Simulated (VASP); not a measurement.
A run of VASP 6.6.1:

Contents of INCAR:

```
SYSTEM = Ga2O3
PREC     = Accurate       ! precision mode
ENCUT    = 520            ! plane-wave cutoff, eV
EDIFF    = 1E-6           ! SCF threshold, eV
ISMEAR   = -1             ! smearing method
SIGMA    = 0.05           ! smearing width, eV
LREAL    = .False.        ! projectors in reciprocal space
LASPH    = .True.         ! aspherical terms in the spheres
NELM     = 60             ! most SCF steps
ALGO     = Normal         ! electronic algorithm
ISIF     = 2              ! what is computed and relaxed
LWAVE    = .False.        ! write WAVECAR
LCHARG   = .False.        ! write CHGCAR
GGA      = PE             ! functional
IVDW     = 13             ! dispersion correction
NBANDS   = 55             ! bands
```

File KPOINTS:

```
Automatic mesh
0
Gamma
  9 9 5
  0 0 0
```

Contents of POSCAR:

```
Ga2O3
1.0
    6.1070000000     -1.5185500000      0.0000000000
    6.1070000000      1.5185500000      0.0000000000
   -1.3859888959      0.0000000000      5.6300087380
Ga O
4 6
Direct
    0.3413400000      0.3413400000      0.6859800000
    0.6586600000      0.6586600000      0.3140200000
    0.9095000000      0.9095000000      0.2054000000
    0.0905000000      0.0905000000      0.7946000000
    0.5041000000      0.5041000000      0.7434000000
    0.4959000000      0.4959000000      0.2566000000
    0.8267000000      0.8267000000      0.4368000000
    0.1733000000      0.1733000000      0.5632000000
    0.8355000000      0.8355000000      0.8902000000
    0.1645000000      0.1645000000      0.1098000000
```

Potentials or basis: VASP PAW PBE potentials, release 64 (Ga_d, O).

Command:

```bash
$ cat potpaw_PBE.64/Ga_d/POTCAR potpaw_PBE.64/O/POTCAR > POTCAR
$ mpirun -np 1 vasp_std > vasp.out
```

Hardware: 1 thread of Intel(R) Xeon(R) Platinum 8259CL CPU @ 2.50GHz (Skylake/Cascade Lake), with other jobs on the host.

**Question.** Estimate the wall time of this run.

**Answer.** Wall time 18 min on 1 thread of Intel(R) Xeon(R) Platinum 8259CL CPU @ 2.50GHz (Skylake/Cascade Lake) (shared host), peak memory 0.64 GiB. Counts: scf iterations 16, k points 115.
